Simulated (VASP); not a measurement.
Crystal: CeC.

```xyz
2
Lattice="0.0000 2.5961 2.5961 2.5961 0.0000 2.5961 2.5961 2.5961 0.0000" Properties=species:S:1:pos:R:3 pbc="T T T"
Ce    0.0000    0.0000    0.0000
C     2.5961    2.5961    2.5961
```

Base run:

```yaml
Program: VASP 6.6.1
Functional: PBE
Potentials_or_basis: VASP PAW PBE potentials, release 64 (Ce, C)
Cutoff: 600 eV
k_mesh: 7 × 7 × 7
Occupations: fermi-dirac, width 0.05 eV
Spin: collinear spin, ferromagnetic start
Starting_moments: "[1.5, 0.0] μB"
Fixed_moment: 1.5 μB
```

Its results: pressure 0.8 GPa; site moments Ce +0.79; C +0.22 μB.

**Question.** The run is repeated on the same cell with these changes: fixed moment from 1.5 μB to 0.5 μB; moments at the start from [1.5, 0.0] to [0.5, 0.0]. What comes out?

**Answer.** Pressure -0.5 GPa; site moments Ce +0.25; C +0.07 μB.

Caveats: the magnetic or orbital state may not be the lowest; the total moment is fixed, so each spin has its own Fermi level and the state may be an excited one.

Time and hardware: of two timed runs behind this (PBE single point; inputs of 2 atoms), the shorter took 46 s of wall time and the longer 66 s, on one MPI rank of Intel Xeon (Emerald Rapids). Launch command: `mpirun -np 1 vasp_std > vasp.out`. The hosts were shared with other jobs, which can slow a run.
